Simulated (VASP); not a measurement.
# MoW2C4 (P6/mmm) in VASP: single point with PBE

Aim: the single point of MoW2C4 with PBE.

Everything below comes from runs of VASP 6.6.1. Logs are shortened: lines on timing, memory, paths and dates and some standing lists are left out, and cuts for length are marked.

**1. The cell of the first run**

The structure is hexagonal, space group P6/mmm (No. 191). The conventional cell has a = 4.338 Å, b = 4.338 Å, c = 5.446 Å, α = 90.00°, β = 90.00°, γ = 120.00°. Within 3.4 Å of Mo (site symmetry 6/mmm) lie 12 C at 2.59 Å. Within 2.7 Å of W (site symmetry -6m2) lie 2 C at 2.07 Å and 3 W at 2.50 Å. Within 1.8 Å of C (site symmetry 3m) lie 1 C at 1.31 Å.

The cell was generated, and may not be a known phase.

**2. Single point, PBE**

INCAR

```
PREC = Accurate
ENCUT = 1300
EDIFF = 1E-6
ISMEAR = 0
SIGMA = 0.2
LREAL = F
LASPH = T
NELM = 120
ALGO = Normal
ISIF = 2
LWAVE = F
LCHARG = F
GGA = PE
NBANDS = 38
GGA_COMPAT = F
```

KPOINTS

```
Automatic mesh
0
Gamma
  5 5 3
```

POSCAR

```
MoW2C4
1.0
    4.3380683108      0.0000000000      0.0000000000
   -2.1690341554      3.7568773605      0.0000000000
    0.0000000000      0.0000000000      5.4464092549
Mo W C
1 2 4
Direct
    0.0000000000      0.0000000000      0.5000000000
    0.3333333333      0.6666666667      0.0000000000
    0.6666666667      0.3333333333      0.0000000000
    0.3333333333      0.6666666667      0.3795559763
    0.3333333333      0.6666666667      0.6204440237
    0.6666666667      0.3333333333      0.6204440237
    0.6666666667      0.3333333333      0.3795559763
```

Potentials or basis: VASP PAW PBE potentials, release 64 (Mo_sv, W_sv, C_h).

Launch:

```
> cat potpaw_PBE.64/Mo_sv/POTCAR potpaw_PBE.64/W_sv/POTCAR potpaw_PBE.64/C_h/POTCAR > POTCAR
> mpirun -np 1 vasp_std > vasp.out
```

OUTCAR:

```text
PREC = Accurate
   ENCUT = 1300
   EDIFF = 1E-6
   ISMEAR = 0
   LREAL = F
   LASPH = T
   NELM = 120
   ISIF = 2
   GGA = PE

 ion  position               nearest neighbor table
   1  0.000  0.000  0.500-
   2  0.333  0.667  0.000-   4 2.07   5 2.07   3 2.50   3 2.50   3 2.50
   3  0.667  0.333  0.000-   6 2.07   7 2.07   2 2.50   2 2.50   2 2.50
   4  0.333  0.667  0.380-   5 1.31   2 2.07
   5  0.333  0.667  0.620-   4 1.31   2 2.07
   6  0.667  0.333  0.620-   7 1.31   3 2.07
   7  0.667  0.333  0.380-   6 1.31   3 2.07

  LATTYP: Found a hexagonal cell.
 ALAT       =     4.3380683108
 C/A-ratio  =     1.2554918145

  Lattice vectors:

 A1 = (   4.3380683108,   0.0000000000,   0.0000000000)
 A2 = (  -2.1690341554,   3.7568773605,   0.0000000000)
 A3 = (   0.0000000000,   0.0000000000,   5.4464092549)

Analysis of symmetry for initial positions (statically):
=====================================================================
 Subroutine PRICEL returns:
 Original cell was already a primitive cell.

 Routine SETGRP: Setting up the symmetry group for a
 hexagonal supercell.

 Subroutine GETGRP returns: Found 24 space group operations
 (whereof 24 operations were pure point group operations)
 out of a pool of 24 trial point group operations.

The static configuration has the point symmetry D_6h.

Analysis of symmetry for dynamics (positions and initial velocities):
=====================================================================
 Subroutine PRICEL returns:
 Original cell was already a primitive cell.

 Routine SETGRP: Setting up the symmetry group for a
 hexagonal supercell.

 Subroutine GETGRP returns: Found 24 space group operations
 (whereof 24 operations were pure point group operations)
 out of a pool of 24 trial point group operations.

The dynamic configuration has the point symmetry D_6h.

 Subroutine INISYM returns: Found 24 space group operations
 (whereof 24 operations are pure point group operations),
 and found     1 'primitive' translations

----------------------------------------------------------------------------------------

                                     Primitive cell

  volume of cell :      88.7633
[... 83 lines left out ...]
   NELM   =    120;   NELMIN=  2; NELMDL= -5     # of ELM steps
   EDIFF  = 0.1E-05   stopping-criterion for ELM
   LREAL  =      F    real-space projection
   EDIFFG = 0.1E-04   stopping-criterion for IOM
   NSW    =      0    number of steps for IOM
   IBRION =     -1    ionic relax: 0-MD 1-quasi-New 2-CG
   NFREE  =      0    steps in history (QN), initial steepest desc. (CG)
   ISIF   =      2    stress and relaxation
   ISYM   =      2    0-nonsym 1-usesym 2-fastsym
   POTIM  = 0.5000    time-step for ionic-motion
   TEBEG  =    0.0;   TEEND  =   0.0 temperature during run
   PSTRESS=    0.0 pullay stress
   NELECT =      58.0000    total number of electrons
   NUPDOWN=      -1.0000    fix difference up-down
   EMIN   =  10.00;   EMAX   =-10.00  energy-range for DOS
   EFERMI =   0.00;   METHOD = LEGACY
   ISMEAR =     0;   SIGMA  =   0.20  broadening in eV -4-tet -1-fermi 0-gaus
   EFERMI_NEDOS =   21; number of points for ismear=-14 and -15
   IALGO  =     38    algorithm
   IMIX   =      4    mixing-type and parameters
     AMIX     =   0.40;   BMIX     =  1.00
     AMIX_MAG =   1.60;   BMIX_MAG =  1.00
  volume/ion in A,a.u.               =      12.68        85.57
  Fermi-wavevector in a.u.,A,eV,Ry     =   1.420604  2.684552 27.458119  2.018115
  Thomas-Fermi vector in A             =   2.541501
   LORBIT       =      0    0 simple, 1 ext, 2 COOP (PROOUT), +10 PAW based schemes
   GGA     = PE    functional components
   LHFCALC =     F    Hartree Fock is set to
   AEXX    =    0.0000 exact exchange contribution
   IVDW    =     0    specifies the selected vdW correction
   LEPSILON=     F    determine dielectric tensor
   LRPA    =     F    only Hartree local field effects (RPA)
 non-spin polarized calculation
 Gauss-broadening in eV      SIGMA  =   0.20
  energy-cutoff  :     1300.00
  volume of cell :       88.76
 maximum number of plane-waves:      9483
 NGX is ok and might be reduce to    54

 number of electron      58.0000000 magnetization

 Free energy of the ion-electron system (eV)
  ---------------------------------------------------
  ext. energy  EPLUGINS =         0.00000000
  ---------------------------------------------------
  free energy    TOTEN  =       -63.96461212 eV

  energy without entropy =      -63.86352103  energy(sigma->0) =      -63.91406657

 E-fermi :   8.1514     XC(G=0): -12.0734

 val. band max:        8.1499213879   @ k =   0.0000   0.0000   0.0000
 cond. band min:       8.1637696089   @ k =   0.4000  -0.0000   0.0000
 fundamental gap:      0.0138482210
 Fermi energy:         8.1514474911

 k-point     1 :       0.0000    0.0000    0.0000
  band No.  band energies     occupation
      1     -65.5482      2.00000
      2     -65.2919      2.00000
      3     -53.7068      2.00000
      4     -30.3065      2.00000
      5     -30.3065      2.00000
      6     -30.0199      2.00000
[... 399 lines left out ...]
     37      11.7798      0.00000
     38      12.6104      0.00000

------------------------ aborting loop because EDIFF is reached ----------------------------------------

  FORCE on cell =-STRESS in cart. coord.  units (eV):
  Direction    XX          YY          ZZ          XY          YZ          ZX
  --------------------------------------------------------------------------------------
  -------------------------------------------------------------------------------------
  Total        0.4632727      0.4632727     -0.0150547      0.0000000      0.0000000      0.0000000
  in kB        8.3620665      8.3620665     -0.2717373      0.0000000      0.0000000      0.0000000
  external PRESSURE =       5.4841319 kB  Pullay stress =       0.0000000 kB

 VOLUME and BASIS-vectors are now :
 -----------------------------------------------------------------------------
  energy-cutoff  :     1300.00
  volume of cell :       88.76
      direct lattice vectors                 reciprocal lattice vectors
     4.338068311  0.000000000  0.000000000     0.230517347  0.133089253  0.000000000
    -2.169034155  3.756877360  0.000000000     0.000000000  0.266178505  0.000000000
     0.000000000  0.000000000  5.446409255     0.000000000  0.000000000  0.183607209

 POSITION                                       TOTAL-FORCE (eV/Angst)
 -----------------------------------------------------------------------------------
      0.00000      0.00000      2.72320        -0.000000      0.000000      0.000000
     -0.00000      2.50458      0.00000         0.000000      0.000000      0.000000
      2.16903      1.25229      0.00000        -0.000000      0.000000      0.000000
     -0.00000      2.50458      2.06722        -0.000000      0.000000     -0.041091
     -0.00000      2.50458      3.37919        -0.000000      0.000000      0.041091
      2.16903      1.25229      3.37919         0.000000     -0.000000      0.041091
      2.16903      1.25229      2.06722         0.000000     -0.000000     -0.041091
 -----------------------------------------------------------------------------------
    total drift:                               -0.000000      0.000000     -0.000000

  FREE ENERGIE OF THE ION-ELECTRON SYSTEM (eV)
  ---------------------------------------------------
  free  energy   TOTEN  =       -63.9646121173 eV

  energy  without entropy=      -63.8635210262  energy(sigma->0) =      -63.91406657
```

stdout:

```text
POSCAR found type information on POSCAR MoW C
 POSCAR found :  3 types and       7 ions
 scaLAPACK will be used
 LDA part: xc-table for (Slater+PW92), standard interpolation
 POSCAR, INCAR and KPOINTS ok, starting setup
 FFT: planning ... GRIDC
 FFT: planning ... GRID_SOFT
 FFT: planning ... GRID
 WAVECAR not read
 entering main loop
```

Wall time 9.3 min (1 thread of AMD EPYC 7R43 (Zen 3), shared host); peak memory 0.44 GiB.

What came out:

| Item | Value |
| --- | --- |
| Free energy | -63.9646 eV |
| Pressure | 0.5 GPa |
| Largest force | 0.041 eV/Å |
| Band gap on the k mesh | zero (bands 29 and 30 overlap by 0.28 eV) |

Forces in eV/Å, atoms in the order of the input:
```
Mo   0.000  0.000  0.000
W    0.000  0.000  0.000
W    0.000  0.000  0.000
C    0.000  0.000 -0.041
C    0.000  0.000  0.041
C    0.000  0.000  0.041
C    0.000  0.000 -0.041
```

Stress tensor (GPa, compression positive):
```
 0.84  0.00  0.00
 0.00  0.84  0.00
 0.00  0.00 -0.03
```

Caveat: the k points lie up to 0.38 Å⁻¹ apart; spin-orbit coupling is left out, which moves the levels of the heavy elements.
